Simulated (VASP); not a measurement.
Set up this calculation in VASP 6.6.1, as the native input.

```yaml
Task: single point
Functional: HSE06
Potentials_or_basis: VASP PAW PBE potentials, release 64 (Si)
Cutoff: 520 eV
k_mesh: 6 × 6 × 6
Occupations: fermi-dirac, width 0.02 eV
Spin: no spin polarisation
Dipole_correction: no
Grid_for_exact_exchange_PRECFOCK: Normal
Further_INCAR_settings: ALGO = Normal; EDIFF = 1e-06; NBANDS = 11
Share_of_exact_exchange: 0.25
Screening_parameter: 0.2079 1/Å
```

Si:

```
Si
1.0
     0.00000    2.58356    2.82320
     2.58356    0.00000    2.82320
     2.58356    2.58356    0.00000
Si
2
Direct
  0.25000 0.25000 0.25000
  0.00000 0.00000 0.00000
```

This cell differs from its parent crystal: epitaxial xy strain -5.1%.

The input as run:

POSCAR

```
Si
1.0
    0.0000000000      2.5835638434      2.8231982916
    2.5835638434      0.0000000000      2.8231982916
    2.5835638434      2.5835638434      0.0000000000
Si
2
Direct
    0.2500000000      0.2500000000      0.2500000000
    0.0000000000      0.0000000000      0.0000000000
```

INCAR.step1

```
SYSTEM = Si
PREC = Accurate ; ENCUT = 520
EDIFF = 1E-5 ; ISMEAR = -1
SIGMA = 0.02 ; LREAL = .FALSE.
LASPH = .TRUE. ; NELM = 100
ALGO = Normal ; ISIF = 2
LWAVE = .TRUE. ; LCHARG = .FALSE.
GGA = PE ; NBANDS = 11
```

INCAR.step2

```
SYSTEM = Si
PREC = Accurate ; ENCUT = 520
EDIFF = 1E-6 ; ISMEAR = -1
SIGMA = 0.02 ; LREAL = .FALSE.
LASPH = .TRUE. ; NELM = 100
ALGO = Normal ; ISIF = 2
LWAVE = .FALSE. ; LCHARG = .FALSE.
GGA = PE ; LHFCALC = .TRUE.
HFSCREEN = 0.2079 ; PRECFOCK = Normal
ISTART = 1 ; NBANDS = 11
```

KPOINTS

```
Automatic mesh
0
G
  6 6 6
  0 0 0
```

Potentials or basis: VASP PAW PBE potentials, release 64 (Si).

Command:

```bash
$ cat potpaw_PBE.64/Si/POTCAR > POTCAR
$ cp INCAR.step1 INCAR
$ mpirun -np 1 vasp_std > vasp.out
$ cp INCAR.step2 INCAR
$ mpirun -np 1 vasp_std > vasp.out
```

It gave:

```yaml
Pressure: 6.7 GPa
Band_gap_on_the_k_mesh: 0.67 eV (least direct gap 2.93 eV)
```

Caveat: the cell differs from its parent crystal (epitaxial xy strain -5.1%); the stress differs along the axes, from -1 to 10 GPa; the PAW data sets were made with another functional, which shifts forces and pressure a little.

Wall time 33 min on 1 thread of Intel(R) Xeon(R) Platinum 8259CL CPU @ 2.50GHz (Skylake/Cascade Lake) (shared host), peak memory 0.27 GiB.
